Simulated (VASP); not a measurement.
A run of VASP 6.6.1:

INCAR

```
SYSTEM = Pd2PtS3
ALGO = Normal
EDIFF = 1E-6
ENCUT = 520
GGA = PE
ISIF = 2
ISMEAR = 0
ISPIN = 2
LASPH = .True.
LCHARG = .False.
LMAXMIX = 4
LORBIT = 11
LREAL = .False.
LWAVE = .False.
MAGMOM = 1 1 1 0 0 0
NBANDS = 37
NELM = 150
PREC = Accurate
SIGMA = 0.1
```

The input KPOINTS:

```
k-points
0
Gamma
  6 6 2
  0 0 0
```

File POSCAR:

```
Pd2PtS3
1.0
    4.5214365700      0.0000000000      0.0000000000
   -2.2607182800      3.9156789300      0.0000000000
    0.0000000000      0.0000000000      8.0227594500
Pd Pt S
2 1 3
Direct
    0.3333333300      0.6666666700      0.5000000000
    0.6666666700      0.3333333300      0.5000000000
    0.0000000000      0.0000000000      0.5000000000
    0.3333333300      0.6666666700      0.0000000000
    0.6666666700      0.3333333300      0.0000000000
    0.0000000000      0.0000000000      0.0000000000
```

Potentials or basis: VASP PAW PBE potentials, release 64 (Pd, Pt, S).

Run with:

```console
$ cat potpaw_PBE.64/Pd/POTCAR potpaw_PBE.64/Pt/POTCAR potpaw_PBE.64/S/POTCAR > POTCAR
$ mpirun -np 1 vasp_std > vasp.out
```

Hardware: 1 thread of AMD EPYC 7R13 Processor (Zen 3), on a shared host.

Estimate the wall time of this run.

Wall time 3.2 min on 1 thread of AMD EPYC 7R13 Processor (Zen 3) (shared host), peak memory 0.36 GiB. Counts: scf iterations 22, k points 14.
